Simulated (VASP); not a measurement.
# TiSi2 (Fddd) in VASP: further runs

Runs on TiSi2. Level: PBE+U. Tasks: single point.

All numbers are computed with VASP 6.6.1; they aren't measurements. Logs are shortened: lines on timing, memory, paths and dates and some standing lists are left out, and cuts for length are marked.

### Step 1. The cell of the first run

The structure is orthorhombic, space group Fddd (No. 70). Conventional cell: a = 4.779 Å, b = 8.235 Å, c = 8.526 Å, α = 90.00°, β = 90.00°, γ = 90.00°. Within 3.4 Å of Ti (site symmetry 222) lie 10 Si at 2.55 to 2.78 Å and 4 Ti at 3.20 Å. Si (site symmetry 2) has 9 Si at 2.52 to 3.20 Å and 5 Ti at 2.55 to 2.78 Å within 3.3 Å.

### Step 2. Single point, PBE+U

Input file INCAR:

```
ALGO = Normal ; EDIFF = 1E-6
ENCUT = 520 ; GGA = PE
ISIF = 2 ; ISMEAR = -1
LASPH = True ; LCHARG = False
LDAU = True ; LDAUJ = 0 0
LDAUL = 2 -1 ; LDAUPRINT = 1
LDAUTYPE = 2 ; LDAUU = 1 0
LMAXMIX = 4 ; LREAL = False
LWAVE = False ; NBANDS = 29
NELM = 150 ; PREC = Accurate
SIGMA = 0.05
```

Input file KPOINTS:

```
k-points
0
Gamma
  7 7 7
```

Input file POSCAR:

```
TiSi2
1.0
    0.0000000000      4.1175163063      4.2628978354
    2.3895119538      0.0000000000      4.2628978354
    2.3895119538      4.1175163063      0.0000000000
Ti Si
2 4
Direct
    0.7500000000      0.7500000000      0.7500000000
    0.5000000000      0.5000000000      0.5000000000
    0.4125656100      0.0874343900      0.4125656100
    0.0874343900      0.4125656100      0.0874343900
    0.1625656100      0.8374343900      0.1625656100
    0.8374343900      0.1625656100      0.8374343900
```

Potentials or basis: VASP PAW PBE potentials, release 64 (Ti_sv, Si).

On the command line:

```bash
cat potpaw_PBE.64/Ti_sv/POTCAR potpaw_PBE.64/Si/POTCAR > POTCAR
mpirun -np 1 vasp_std > vasp.out
```

OUTCAR:

```text
EDIFF = 1E-6
   ENCUT = 520
   GGA = PE
   ISIF = 2
   ISMEAR = -1
   LASPH = True
   LREAL = False
   NELM = 150
   PREC = Accurate

 ion  position               nearest neighbor table
   1  0.750  0.750  0.750-   6 2.55   5 2.55   6 2.55   5 2.55   3 2.74   3 2.74   4 2.74   4 2.74
                             3 2.78   4 2.78
   2  0.500  0.500  0.500-   4 2.55   3 2.55   4 2.55   3 2.55   5 2.74   5 2.74   6 2.74   6 2.74
                             5 2.78   6 2.78
   3  0.413  0.087  0.413-   6 2.52   6 2.52   2 2.55   2 2.55   4 2.68   1 2.74   1 2.74   1 2.78
                             4 2.79   4 2.79
   4  0.087  0.413  0.087-   5 2.52   5 2.52   2 2.55   2 2.55   3 2.68   1 2.74   1 2.74   1 2.78
                             3 2.79   3 2.79
   5  0.163  0.837  0.163-   4 2.52   4 2.52   1 2.55   1 2.55   6 2.68   2 2.74   2 2.74   2 2.78
                             6 2.79   6 2.79
   6  0.837  0.163  0.837-   3 2.52   3 2.52   1 2.55   1 2.55   5 2.68   2 2.74   2 2.74   2 2.78
                             5 2.79   5 2.79

  LATTYP: Found a face centered orthorhombic cell.
 ALAT       =     4.7790239076
 B/A-ratio  =     1.7231620456
 C/A-ratio  =     1.7840035613

  Lattice vectors:

 A1 = (   0.0000000000,   4.1175163063,   4.2628978354)
 A2 = (   2.3895119538,   0.0000000000,   4.2628978354)
 A3 = (   2.3895119538,   4.1175163063,   0.0000000000)

Analysis of symmetry for initial positions (statically):
=====================================================================
 Subroutine PRICEL returns:
 Original cell was already a primitive cell.

 Routine SETGRP: Setting up the symmetry group for a
 face centered orthorhombic supercell.

 Subroutine GETGRP returns: Found  8 space group operations
 (whereof  4 operations were pure point group operations)
 out of a pool of  8 trial point group operations.

The static configuration has the point symmetry D_2 .
 The point group associated with its full space group is D_2h.

Analysis of symmetry for dynamics (positions and initial velocities):
=====================================================================
 Subroutine PRICEL returns:
 Original cell was already a primitive cell.

[... 208 lines left out ...]
  0.0000  0.0000  0.0000  0.2405  0.0000
  0.0000  0.0000 -0.0093  0.0000  0.1816

 occupancies and eigenvectors

  o =  0.1765  v =  0.0000  0.0000 -0.4800  0.0000 -0.8772  0.0000  0.0000  0.0000  0.0000  0.0000      0.0000  0.0000  0.0000  0.0000  0.0000  0.0000  0.0000  0.0000  0.0000  0.0000
  o =  0.1765  v =  0.0000  0.0000  0.0000  0.0000  0.0000  0.0000  0.0000 -0.4800  0.0000 -0.8772      0.0000  0.0000  0.0000  0.0000  0.0000  0.0000  0.0000  0.0000  0.0000  0.0000
  o =  0.1986  v =  0.0000  0.0000 -0.8772  0.0000  0.4800  0.0000  0.0000  0.0000  0.0000  0.0000      0.0000  0.0000  0.0000  0.0000  0.0000  0.0000  0.0000  0.0000  0.0000  0.0000
  o =  0.1986  v =  0.0000  0.0000  0.0000  0.0000  0.0000  0.0000  0.0000 -0.8772  0.0000  0.4800      0.0000  0.0000  0.0000  0.0000  0.0000  0.0000  0.0000  0.0000  0.0000  0.0000
  o =  0.2036  v =  0.0000  0.0000  0.0000  0.0000  0.0000  1.0000  0.0000  0.0000  0.0000  0.0000      0.0000  0.0000  0.0000  0.0000  0.0000  0.0000  0.0000  0.0000  0.0000  0.0000
  o =  0.2036  v =  1.0000  0.0000  0.0000  0.0000  0.0000  0.0000  0.0000  0.0000  0.0000  0.0000      0.0000  0.0000  0.0000  0.0000  0.0000  0.0000  0.0000  0.0000  0.0000  0.0000
  o =  0.2070  v =  0.0000  0.0000  0.0000  0.0000  0.0000  0.0000  1.0000  0.0000  0.0000  0.0000      0.0000  0.0000  0.0000  0.0000  0.0000  0.0000  0.0000  0.0000  0.0000  0.0000
  o =  0.2070  v =  0.0000  1.0000  0.0000  0.0000  0.0000  0.0000  0.0000  0.0000  0.0000  0.0000      0.0000  0.0000  0.0000  0.0000  0.0000  0.0000  0.0000  0.0000  0.0000  0.0000
  o =  0.2405  v =  0.0000  0.0000  0.0000  1.0000  0.0000  0.0000  0.0000  0.0000  0.0000  0.0000      0.0000  0.0000  0.0000  0.0000  0.0000  0.0000  0.0000  0.0000  0.0000  0.0000
  o =  0.2405  v =  0.0000  0.0000  0.0000  0.0000  0.0000  0.0000  0.0000  0.0000  1.0000  0.0000      0.0000  0.0000  0.0000  0.0000  0.0000  0.0000  0.0000  0.0000  0.0000  0.0000

 number of electron      40.0000003 magnetization

 Free energy of the ion-electron system (eV)
  ---------------------------------------------------
  ext. energy  EPLUGINS =         0.00000000
  ---------------------------------------------------
  free energy    TOTEN  =       -39.05406217 eV

  energy without entropy =      -39.03393721  energy(sigma->0) =      -39.04399969

 E-fermi :  10.2605     XC(G=0): -11.7403

 val. band max:       10.2597108133   @ k =  -0.1429   0.1429   0.1429
 cond. band min:      10.2607811568   @ k =  -0.4286   0.1429  -0.0000
 fundamental gap:      0.0010703435
 Fermi energy:        10.2604518087

 k-point     1 :       0.0000    0.0000    0.0000
  band No.  band energies     occupation
      1     -46.2816      2.00000
      2     -46.2534      2.00000
      3     -22.6530      2.00000
      4     -22.6432      2.00000
      5     -22.5551      2.00000
      6     -22.5418      2.00000
[... 757 lines left out ...]
     28      14.2673      0.00000
     29      14.4040      0.00000

 [... further k-points ...]

------------------------ aborting loop because EDIFF is reached ----------------------------------------

  FORCE on cell =-STRESS in cart. coord.  units (eV):
  Direction    XX          YY          ZZ          XY          YZ          ZX
  --------------------------------------------------------------------------------------
  -------------------------------------------------------------------------------------
  Total        1.8813315      1.0115702      2.2291966      0.0000000      0.0000000      0.0000000
  in kB       35.9332472     19.3208912     42.5774351      0.0000000      0.0000000      0.0000000
  external PRESSURE =      32.6105245 kB  Pullay stress =       0.0000000 kB

 VOLUME and BASIS-vectors are now :
 -----------------------------------------------------------------------------
  energy-cutoff  :      520.00
  volume of cell :       83.88
      direct lattice vectors                 reciprocal lattice vectors
     0.000000000  4.117516306  4.262897835    -0.209247750  0.121432427  0.117291106
     2.389511954  0.000000000  4.262897835     0.209247750 -0.121432427  0.117291106
     2.389511954  4.117516306  0.000000000     0.209247750  0.121432427 -0.117291106

 POSITION                                       TOTAL-FORCE (eV/Angst)
 -----------------------------------------------------------------------------------
      3.58427      6.17627      6.39435        -0.000000     -0.000000      0.000000
      2.38951      4.11752      4.26290         0.000000     -0.000000     -0.000000
      1.19476      3.39749      2.13145        -0.000000     -0.013286      0.000000
      1.19476      0.72003      2.13145        -0.000000      0.013286      0.000000
      2.38951      1.33873      4.26290         0.000000     -0.013286      0.000000
      2.38951      6.89630      4.26290         0.000000      0.013286      0.000000
 -----------------------------------------------------------------------------------
    total drift:                               -0.000000     -0.000000      0.000000

  FREE ENERGIE OF THE ION-ELECTRON SYSTEM (eV)
  ---------------------------------------------------
  free  energy   TOTEN  =       -39.0540621702 eV

  energy  without entropy=      -39.0339372063  energy(sigma->0) =      -39.04399969
```

It took 3.8 min on 1 thread of Intel Xeon 8259CL, shared host; peak memory 0.28 GiB.

What came out:

* Free energy: -39.0541 eV
* Pressure: 3.3 GPa
* Largest force: 0.013 eV/Å
* Band gap on the k mesh: zero (bands 20 and 21 overlap by 1.85 eV)

Forces in eV/Å, atoms in the order of the input:
```
Ti   0.000  0.000  0.000
Ti   0.000  0.000  0.000
Si   0.000 -0.013  0.000
Si   0.000  0.013  0.000
Si   0.000 -0.013  0.000
Si   0.000  0.013  0.000
```

Stress tensor (GPa, compression positive):
```
3.59 0.00 0.00
0.00 1.93 0.00
0.00 0.00 4.26
```

Eigenvalues of the final occupation matrices:
```
    site  spin  trace               eigenvalues
site 1 d     1   1.03  0.18 0.20 0.20 0.21 0.24
site 1 d     2   1.03  0.18 0.20 0.20 0.21 0.24
site 2 d     1   1.03  0.18 0.20 0.20 0.21 0.24
site 2 d     2   1.03  0.18 0.20 0.20 0.21 0.24
```

Caveat: the cell stands under pressure; U without spin polarisation on a metal has little footing; the U is typed as a test and isn't derived for this compound.

### Step 3. Single point, PBE+U

Input file INCAR:

```
SYSTEM = TiSi2
PREC = Accurate
ENCUT = 520
EDIFF = 1E-7
ISMEAR = -1
SIGMA = 0.05
LREAL = .FALSE.
LASPH = .TRUE.
NELM = 150
ALGO = Normal
ISIF = 2
LWAVE = .FALSE.
LCHARG = .TRUE.
LMAXMIX = 4
LDAU = .TRUE.
LDAUTYPE = 2
LDAUL = 2 -1
LDAUU = 2 0
LDAUJ = 0 0
LDAUPRINT = 1
GGA = PE
LELF = .TRUE.
LVHAR = .TRUE.
NBANDS = 29
```

Input file KPOINTS:

```
regular mesh
0
G
  7 7 7
  0 0 0
```

POSCAR is that of step 2.

Potentials or basis: VASP PAW PBE potentials, release 64 (Ti_sv, Si).

On the command line:

```bash
cat potpaw_PBE.64/Ti_sv/POTCAR potpaw_PBE.64/Si/POTCAR > POTCAR
mpirun -np 1 vasp_std > vasp.out
```

Run time: 5.2 min. Hardware: 1 thread of Intel Xeon 8259CL, shared host; peak memory 0.28 GiB.

It converged, with:

```yaml
Free_energy: -37.4388 eV
Pressure: 4.4 GPa
Largest_force: 0.047 eV/Å
Band_gap_on_the_k_mesh: zero (bands 20 and 21 overlap by 1.88 eV)
```

Forces in eV/Å, atoms in the order of the input:
```
Ti   0.000  0.000  0.000
Ti   0.000  0.000  0.000
Si   0.000 -0.047  0.000
Si   0.000  0.047  0.000
Si   0.000 -0.047  0.000
Si   0.000  0.047  0.000
```

Stress tensor (GPa, compression positive):
```
4.80 0.00 0.00
0.00 3.03 0.00
0.00 0.00 5.46
```

Levels at points of the mesh, in eV from the Fermi level:
```
           k point  band 17  band 18  band 19  band 20  band 21  band 22  band 23  band 24
(0.00, 0.00, 0.00)    -2.32    -2.18    -1.89    -1.48    -0.93     2.18     3.16     3.30
```

Eigenvalues of the final occupation matrices:
| site | spin | trace | eigenvalues |
| --- | --- | --- | --- |
| site 1 d | 1 | 1.01 | 0.17 0.19 0.20 0.20 0.24 |
| site 1 d | 2 | 1.01 | 0.17 0.19 0.20 0.20 0.24 |
| site 2 d | 1 | 1.01 | 0.17 0.19 0.20 0.20 0.24 |
| site 2 d | 2 | 1.01 | 0.17 0.19 0.20 0.20 0.24 |

Caveat: the cell stands under pressure; U without spin polarisation on a metal has little footing; the U is typed as a test and isn't derived for this compound.

(Part 1 of 2 ends here.)
